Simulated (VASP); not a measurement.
Runs of VASP 6.6.1 on Na2S. The structure is that of space group Fm-3m (No. 225), or close to it. The cells are those of the table. 

```csv
level,cell,gap on the mesh (eV),pressure (GPa)
PBE,"a = 4.535 Å, angles 60.0°, 3 atoms",2.69,2.4
PBE,"a = 4.660 Å, angles 60.0°, 3 atoms",2.41,(a)
PBEsol,"a = 4.629 Å, angles 60.0°, 3 atoms",2.36,-0.5
PBE,"a = 4.629 Å, angles 60.0°, 3 atoms",(c),(b)
```

Alike in all rows: task single point; potentials or basis VASP PAW PBE potentials, release 64 (S, Na_pv); no spin polarisation; k mesh 7 × 7 × 7; cutoff (eV) 500; smearing fermi-dirac 0.05 eV.

Task: Estimate the missing entries.

Result: (a) -0.3; (b) 0.3; (c) 2.45.

Caveats: the PAW data sets were made with another functional, which shifts forces and pressure a little (some runs).

Run times: 4 timed runs behind this (inputs of 3 atoms) took 23 s to 3.2 min of wall time each, on one MPI rank of Intel Xeon 6975P-C or Intel Xeon Platinum 8259CL (Skylake/Cascade Lake). The hosts were shared, so the times are rough.
